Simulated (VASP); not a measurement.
# KTaO3 (Pm-3m) in VASP: single point with PBE

Aim: the single point of KTaO3 with PBE.

Everything below comes from runs of VASP 6.6.1. Logs are shortened: lines on timing, memory, paths and dates and some standing lists are left out, and cuts for length are marked.

## Step 1: The cell of the first run

The structure is cubic, space group Pm-3m (No. 221). Conventional cell: a = 4.024 Å, b = 4.024 Å, c = 4.024 Å, α = 90.00°, β = 90.00°, γ = 90.00°. K (site symmetry m-3m) has 12 O at 2.85 Å and 8 Ta at 3.49 Å within 3.7 Å. Within 2.7 Å of Ta (site symmetry m-3m) lie 6 O at 2.01 Å. Within 2.7 Å of O (site symmetry 4/mmm) lie 2 Ta at 2.01 Å.

## Step 2: Single point, PBE

Input file INCAR:

```
SYSTEM = KTaO3
  ALGO = Normal
  EDIFF = 1E-6
  ENCUT = 600
  GGA = PE
  GGA_COMPAT = .False.
  ISIF = 2
  ISMEAR = 0
  LASPH = .True.
  LCHARG = .False.
  LREAL = .False.
  LWAVE = .False.
  NBANDS = 27
  NELM = 120
  PREC = Accurate
  SIGMA = 0.02
```

Input file KPOINTS:

```
k-points
0
Gamma
  8 8 8
  0 0 0
```

Input file POSCAR:

```
KTaO3
1.0
    4.0243300337      0.0000000000      0.0000000000
    0.0000000000      4.0243300337      0.0000000000
    0.0000000000      0.0000000000      4.0243300337
K Ta O
1 1 3
Direct
    0.5000000000      0.5000000000      0.5000000000
    0.0000000000      0.0000000000      0.0000000000
    0.5000000000      0.0000000000      0.0000000000
    0.0000000000      0.5000000000      0.0000000000
    0.0000000000      0.0000000000      0.5000000000
```

Potentials or basis: VASP PAW PBE potentials, release 64 (K_sv, Ta_pv, O).

Launch:

```bash
cat potpaw_PBE.64/K_sv/POTCAR potpaw_PBE.64/Ta_pv/POTCAR potpaw_PBE.64/O/POTCAR > POTCAR
mpirun -np 1 vasp_std > vasp.out
```

OUTCAR:

```text
SYSTEM = KTaO3
   EDIFF = 1E-6
   ENCUT = 600
   GGA = PE
   ISIF = 2
   ISMEAR = 0
   LASPH = .True.
   LREAL = .False.
   NELM = 120
   PREC = Accurate

 ion  position               nearest neighbor table
   1  0.500  0.500  0.500-   3 2.85   4 2.85   5 2.85   3 2.85   4 2.85   3 2.85   5 2.85   3 2.85
                             4 2.85   5 2.85   4 2.85   5 2.85   2 3.49   2 3.49   2 3.49   2 3.49
   2  0.000  0.000  0.000-   3 2.01   4 2.01   5 2.01   5 2.01   4 2.01   3 2.01   1 3.49   1 3.49
                             1 3.49   1 3.49   1 3.49   1 3.49   1 3.49   1 3.49
   3  0.500  0.000  0.000-   2 2.01   2 2.01   1 2.85   1 2.85   1 2.85   1 2.85
   4  0.000  0.500  0.000-   2 2.01   2 2.01   1 2.85   1 2.85   1 2.85   1 2.85
   5  0.000  0.000  0.500-   2 2.01   2 2.01   1 2.85   1 2.85   1 2.85   1 2.85

  LATTYP: Found a simple cubic cell.
 ALAT       =     4.0243300337

  Lattice vectors:

 A1 = (   4.0243300337,   0.0000000000,   0.0000000000)
 A2 = (   0.0000000000,   4.0243300337,   0.0000000000)
 A3 = (   0.0000000000,   0.0000000000,   4.0243300337)

Analysis of symmetry for initial positions (statically):
=====================================================================
 Subroutine PRICEL returns:
 Original cell was already a primitive cell.

 Routine SETGRP: Setting up the symmetry group for a
 simple cubic supercell.

 Subroutine GETGRP returns: Found 48 space group operations
 (whereof 48 operations were pure point group operations)
 out of a pool of 48 trial point group operations.

The static configuration has the point symmetry O_h .

Analysis of symmetry for dynamics (positions and initial velocities):
=====================================================================
 Subroutine PRICEL returns:
 Original cell was already a primitive cell.

 Routine SETGRP: Setting up the symmetry group for a
 simple cubic supercell.

 Subroutine GETGRP returns: Found 48 space group operations
 (whereof 48 operations were pure point group operations)
 out of a pool of 48 trial point group operations.

The dynamic configuration has the point symmetry O_h .

 Subroutine INISYM returns: Found 48 space group operations
 (whereof 48 operations are pure point group operations),
 and found     1 'primitive' translations

----------------------------------------------------------------------------------------

                                     Primitive cell

  volume of cell :      65.1750

  direct lattice vectors                    reciprocal lattice vectors
     4.024330034  0.000000000  0.000000000     0.248488566  0.000000000  0.000000000
     0.000000000  4.024330034  0.000000000     0.000000000  0.248488566  0.000000000
     0.000000000  0.000000000  4.024330034     0.000000000  0.000000000  0.248488566

  length of vectors
     4.024330034  4.024330034  4.024330034     0.248488566  0.248488566  0.248488566

  position of ions in fractional coordinates (direct lattice)
     0.500000000  0.500000000  0.500000000
     0.000000000  0.000000000  0.000000000
     0.500000000  0.000000000  0.000000000
     0.000000000  0.500000000  0.000000000
     0.000000000  0.000000000  0.500000000

  ion indices of the primitive-cell ions
   primitive index   ion index
                 1           1
                 2           2
                 3           3
                 4           4
                 5           5

----------------------------------------------------------------------------------------

 KPOINTS: k-points

Automatic generation of k-mesh.
 Grid dimensions read from file:
 generate k-points for:    8    8    8

 Generating k-lattice:

  Cartesian coordinates                     Fractional coordinates (reciprocal lattice)
     0.031061071  0.000000000  0.000000000     0.125000000  0.000000000  0.000000000
     0.000000000  0.031061071  0.000000000     0.000000000  0.125000000  0.000000000
     0.000000000  0.000000000  0.031061071     0.000000000  0.000000000  0.125000000

  Length of vectors
     0.031061071  0.031061071  0.031061071

  Shift w.r.t. Gamma in fractional coordinates (k-lattice)
     0.000000000  0.000000000  0.000000000

 Subroutine IBZKPT returns following result:
 ===========================================

 Found     35 irreducible k-points:

 Following reciprocal coordinates:
            Coordinates               Weight
  0.000000  0.000000  0.000000      1.000000
  0.125000  0.000000  0.000000      6.000000
  0.250000  0.000000  0.000000      6.000000
  0.375000  0.000000  0.000000      6.000000
  0.500000  0.000000  0.000000      3.000000
  0.125000  0.125000  0.000000     12.000000
[... 16 lines left out ...]
  0.375000  0.375000  0.125000     24.000000
  0.500000  0.375000  0.125000     24.000000
 [... further k-points ...]
   k-points           NKPTS =     35   k-points in BZ     NKDIM =     35   number of bands    NBANDS=     27
   number of dos      NEDOS =    301   number of ions     NIONS =      5
   total plane-waves  NPLWV =  32768
   dimension x,y,z NGX =    32 NGY =   32 NGZ =   32
   dimension x,y,z NGXF=    64 NGYF=   64 NGZF=   64
   ions per type =               1   1   3
   NGX,Y,Z   is equivalent  to a cutoff of  13.22, 13.22, 13.22 a.u.
   NGXF,Y,Z  is equivalent  to a cutoff of  26.44, 26.44, 26.44 a.u.
 SYSTEM =  KTaO3
   PREC   = accura    normal or accurate (medium, high low for compatibility)
   ISTART =      0    job   : 0-new  1-cont  2-samecut
   ICHARG =      2    charge: 1-file 2-atom 10-const
   ISPIN  =      1    spin polarized calculation?
   LNONCOLLINEAR =      F non collinear calculations
   LSORBIT =      F    spin-orbit coupling
   LASPH  =      T    aspherical Exc in radial PAW
   ENCUT  =  600.0 eV  44.10 Ry    6.64 a.u.   8.04  8.04  8.04*2*pi/ulx,y,z
   NELM   =    120;   NELMIN=  2; NELMDL= -5     # of ELM steps
   EDIFF  = 0.1E-05   stopping-criterion for ELM
   LREAL  =      F    real-space projection
   EDIFFG = 0.1E-04   stopping-criterion for IOM
   NSW    =      0    number of steps for IOM
   IBRION =     -1    ionic relax: 0-MD 1-quasi-New 2-CG
   NFREE  =      0    steps in history (QN), initial steepest desc. (CG)
   ISIF   =      2    stress and relaxation
   ISYM   =      2    0-nonsym 1-usesym 2-fastsym
   POTIM  = 0.5000    time-step for ionic-motion
   TEBEG  =    0.0;   TEEND  =   0.0 temperature during run
   PSTRESS=    0.0 pullay stress
   NELECT =      38.0000    total number of electrons
   NUPDOWN=      -1.0000    fix difference up-down
   EMIN   =  10.00;   EMAX   =-10.00  energy-range for DOS
   EFERMI =   0.00;   METHOD = LEGACY
   ISMEAR =     0;   SIGMA  =   0.02  broadening in eV -4-tet -1-fermi 0-gaus
   EFERMI_NEDOS =   21; number of points for ismear=-14 and -15
   IALGO  =     38    algorithm
   IMIX   =      4    mixing-type and parameters
     AMIX     =   0.40;   BMIX     =  1.00
     AMIX_MAG =   1.60;   BMIX_MAG =  1.00
  volume/ion in A,a.u.               =      13.03        87.96
  Fermi-wavevector in a.u.,A,eV,Ry     =   1.367653  2.584489 25.449336  1.870473
  Thomas-Fermi vector in A             =   2.493686
   LORBIT       =      0    0 simple, 1 ext, 2 COOP (PROOUT), +10 PAW based schemes
   GGA     = PE    functional components
   LHFCALC =     F    Hartree Fock is set to
   AEXX    =    0.0000 exact exchange contribution
   IVDW    =     0    specifies the selected vdW correction
   LEPSILON=     F    determine dielectric tensor
   LRPA    =     F    only Hartree local field effects (RPA)
 non-spin polarized calculation
 Gauss-broadening in eV      SIGMA  =   0.02
  energy-cutoff  :      600.00
  volume of cell :       65.17
 maximum number of plane-waves:      2216
   NGX = 17   NGY = 17   NGZ = 17

 number of electron      38.0000006 magnetization

 Free energy of the ion-electron system (eV)
  ---------------------------------------------------
  ext. energy  EPLUGINS =         0.00000000
  ---------------------------------------------------
  free energy    TOTEN  =       -41.07551014 eV

  energy without entropy =      -41.07551014  energy(sigma->0) =      -41.07551014

 E-fermi :   1.7874     XC(G=0): -10.7338

 val. band max:        1.6175976515   @ k =   0.5000   0.5000   0.5000
 cond. band min:       3.7345527088   @ k =   0.0000   0.0000   0.0000
 fundamental gap:      2.1169550573
 Fermi energy:         1.7873869344

 k-point     1 :       0.0000    0.0000    0.0000
  band No.  band energies     occupation
      1     -32.6272      2.00000
      2     -32.6272      2.00000
      3     -32.6272      2.00000
      4     -25.7274      2.00000
      5     -15.8362      2.00000
      6     -15.1384      2.00000
[... 19 lines left out ...]
     26       9.6844      0.00000
     27       9.6844      0.00000

 k-point     2 :       0.1250    0.0000    0.0000
  band No.  band energies     occupation
      1     -32.6390      2.00000
      2     -32.6268      2.00000
      3     -32.6268      2.00000
      4     -25.7239      2.00000
      5     -15.7914      2.00000
      6     -15.1354      2.00000
[... 19 lines left out ...]
     26       9.8745      0.00000
     27       9.9010      0.00000

 k-point     3 :       0.2500    0.0000    0.0000
  band No.  band energies     occupation
      1     -32.6670      2.00000
      2     -32.6257      2.00000
      3     -32.6257      2.00000
      4     -25.7155      2.00000
      5     -15.7329      2.00000
      6     -15.1280      2.00000
[... 19 lines left out ...]
     26      10.3508      0.00000
     27      10.6378      0.00000

 k-point     4 :       0.3750    0.0000    0.0000
  band No.  band energies     occupation
      1     -32.6948      2.00000
      2     -32.6247      2.00000
      3     -32.6247      2.00000
      4     -25.7071      2.00000
      5     -15.7195      2.00000
      6     -15.1206      2.00000
[... 19 lines left out ...]
     26      10.8576      0.00000
     27      11.8698      0.00000
[... 516 lines left out ...]
      4     -25.6953      2.00000
      5     -15.3587      2.00000
      6     -14.8199      2.00000
[... 19 lines left out ...]
     26      11.7688      0.00000
     27      12.1497      0.00000

 k-point    23 :       0.3750    0.3750    0.1250
  band No.  band energies     occupation
      1     -32.6913      2.00000
      2     -32.6910      2.00000
      3     -32.6337      2.00000
      4     -25.6928      2.00000
      5     -15.2804      2.00000
      6     -14.5342      2.00000
[... 19 lines left out ...]
     26      12.0906      0.00000
     27      12.2970      0.00000

 k-point    24 :       0.5000    0.3750    0.1250
  band No.  band energies     occupation
      1     -32.7025      2.00000
      2     -32.6906      2.00000
      3     -32.6333      2.00000
      4     -25.6907      2.00000
      5     -15.2570      2.00000
      6     -14.5141      2.00000
[... 19 lines left out ...]
     26      12.2602      0.00000
     27      12.2726      0.00000

 [... further k-points ...]
[... 5 lines left out ...]
  --------------------------------------------------------------------------------------
  -------------------------------------------------------------------------------------
  Total        0.1734412      0.1734412      0.1734412      0.0000000      0.0000000     -0.0000000
  in kB        4.2636545      4.2636545      4.2636545      0.0000000      0.0000000     -0.0000000
  external PRESSURE =       4.2636545 kB  Pullay stress =       0.0000000 kB

 VOLUME and BASIS-vectors are now :
 -----------------------------------------------------------------------------
  energy-cutoff  :      600.00
  volume of cell :       65.17
      direct lattice vectors                 reciprocal lattice vectors
     4.024330034  0.000000000  0.000000000     0.248488566  0.000000000  0.000000000
     0.000000000  4.024330034  0.000000000     0.000000000  0.248488566  0.000000000
     0.000000000  0.000000000  4.024330034     0.000000000  0.000000000  0.248488566

 POSITION                                       TOTAL-FORCE (eV/Angst)
 -----------------------------------------------------------------------------------
      2.01217      2.01217      2.01217         0.000000      0.000000      0.000000
      0.00000      0.00000      0.00000         0.000000      0.000000      0.000000
      2.01217      0.00000      0.00000         0.000000      0.000000      0.000000
      0.00000      2.01217      0.00000         0.000000      0.000000      0.000000
      0.00000      0.00000      2.01217         0.000000      0.000000      0.000000
 -----------------------------------------------------------------------------------
    total drift:                                0.000000      0.000000     -0.000000

  FREE ENERGIE OF THE ION-ELECTRON SYSTEM (eV)
  ---------------------------------------------------
  free  energy   TOTEN  =       -41.0755101415 eV

  energy  without entropy=      -41.0755101415  energy(sigma->0) =      -41.07551014
```

Run time: 51 s. Hardware: 1 thread of Intel Xeon 8481C, shared host; peak memory 0.22 GiB.

What came out:

```
Free energy            : -41.0755 eV
Pressure               : 0.4 GPa
Band gap on the k mesh : 2.12 eV (least direct gap 2.75 eV)
```

Levels at points of the mesh, in eV from the valence-band top:
```csv
k point,band 16,band 17,band 18,band 19,band 20,band 21,band 22,band 23
"(0.00, 0.00, 0.00)",-1.02,-0.63,-0.63,-0.63,2.12,2.12,2.12,6.41
"(0.50, 0.00, 0.00)",-2.08,-1.45,-0.85,-0.85,2.26,4.84,4.84,6.49
"(0.50, 0.50, 0.00)",-1.70,-1.40,-1.40,-0.04,4.88,4.88,6.12,7.32
"(0.50, 0.50, 0.50)",-3.82,0.00,0.00,0.00,6.23,6.23,6.23,8.84
```

Caveat: spin-orbit coupling is left out, which moves the levels of the heavy elements. Expect the measured gap to be larger: semilocal functionals such as PBE lack the derivative discontinuity.
